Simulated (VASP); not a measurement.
TiSe3:

```
Ti Se
1.0
     3.68332    0.00000    0.00000
     0.00000    3.68332    0.00000
     0.00000    0.00000    7.38937
Ti Se
1 3
Direct
  0.50000 0.50000 0.50000
  0.00000 0.00000 0.00000
  0.00000 0.00000 0.50000
  0.50000 0.50000 0.00000
```

The cell was generated, and may not be a known phase.

```yaml
Program: VASP 6.6.1
Task: relaxation of cell and atoms
Functional: PBE
Potentials_or_basis: VASP PAW PBE potentials, release 64 (Ti_sv, Se)
Cutoff: 600 eV
k_mesh: 6 × 6 × 4
Occupations: gaussian, width 0.1 eV
Spin: collinear spin
Starting_moments: "[1.0, 0.0, 0.0, 0.0] μB"
```

At the start: pressure 1.0 GPa; volume 25.06 Å³/atom.

**Question.** Where does the relaxation end?

**Answer.** Over 21 steps the energy falls by 156.4 meV/atom and the volume is 21.14 Å³/atom (-15.7 %); space group P4/mmm (No. 123, to 0.1 Å) before and after; moment 1.85 μB per cell.

Step by step:
```tsv
step	energy change (eV)	largest force (eV/Å)	pressure (GPa)	volume (Å³)
1	0.0000	0.0000	0.97	100.25
2	-0.0342	0.0000	-2.10	102.42
3	-0.0356	0.0000	-1.59	102.03
4	-0.0778	0.0000	-1.54	99.49
5	-0.2404	0.0000	-0.82	91.78
6	-0.4055	0.0000	8.84	76.06
7	-0.4094	0.0000	1.40	84.63
8	-0.4555	0.0000	3.82	80.99
9	-0.4643	0.0000	5.92	78.53
10	-0.4686	0.0000	5.14	79.36
11	-0.4779	0.0000	5.34	79.05
12	-0.4880	0.0000	5.92	78.36
13	-0.5003	0.0000	5.57	78.64
14	-0.5328	0.0000	4.49	79.51
15	-0.5793	0.0000	2.55	81.27
16	-0.6139	0.0000	-0.35	84.85
17	-0.6140	0.0000	-0.50	85.05
18	-0.6164	0.0000	-0.47	84.99
19	-0.6223	0.0000	-0.25	84.80
20	-0.6249	0.0000	0.30	84.41
21	-0.6258	0.0000	0.06	84.56
```

Final structure:
```
Ti Se
1.0
     3.96023    0.00000    0.00000
     0.00000    3.96023    0.00000
     0.00000    0.00000    5.39174
Ti Se
1 3
Direct
  0.50000 0.50000 0.50000
  0.00000 0.00000 0.00000
  0.00000 0.00000 0.50000
  0.50000 0.50000 0.00000
```

Caveat: the volume moved by over 15 % at a fixed basis, so the end points are rough.

Cost: the PBE cell relaxation behind this (4 atoms in its input) needed 63 min of wall time on one MPI rank of Intel Xeon 8259CL. Launch command: `mpirun -np 1 vasp_std > vasp.out`. The host was shared, so the time is rough.
